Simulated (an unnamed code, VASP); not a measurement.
TiC in VASP and in the unnamed code

```
CELL_PARAMETERS angstrom
0.02023 2.16400 2.16400
2.16400 0.02023 2.16400
2.18423 2.18423 0.00000
ATOMIC_POSITIONS crystal
Ti 0.00000 0.00000 0.00000
C 0.50000 0.50000 0.50000
```

Change from the starting cell: strain +0.0187 x Voigt [0, 0, 0, 0, 0, 1], atoms carried along.

Alike in both runs: task single point; functional r2SCAN; k mesh 18 × 18 × 18; occupations gaussian, width 0.15 eV; no spin polarisation.

|  | VASP | unnamed code |
| --- | --- | --- |
| version | VASP 6.6.1 | unnamed code |
| potentials or method | VASP PAW PBE potentials, release 64 (Ti_sv, C) | scalar-relativistic, plane waves, PAW |
| plane-wave cutoff (eV) | 520 | 500 |
| valence electrons in the cell | 16 | 16 |

```tsv
	VASP	unnamed code	unnamed code less VASP
gap on the k mesh at the Fermi level (eV)	none	none	-
pressure (GPa)	0.9	0.0	-0.95
traceless stress, the component that is largest in VASP (GPa)	-3.50	-3.49	+0.008
```

VASP's potentials were made for PBE, not for r2SCAN. A gap of «none» marks a metal or a gap that the smearing closes. The functional is the same, so the differences come from potentials, cutoffs and numerics.

Cost of the runs:

|  | VASP | unnamed code |
| --- | --- | --- |
| wall time | not given | 26 s |
| run on | 1 core | 1 thread |
| processor | Intel Xeon 6975P-C (Granite Rapids) | AMD EPYC 7R43 (Zen 3) |
| launch command | `mpirun -np 1 vasp_std > vasp.out` | `dft run input.yaml --threads 1 --pin off --max-ram 2560MiB --backend cpu --events-out ev --progress --plain --runs-dir out` |

Each time is that of a single run on a shared host, so it is rough. A time includes anything else that the run computed. The unnamed code was a development build. These times show the scale of the cost.
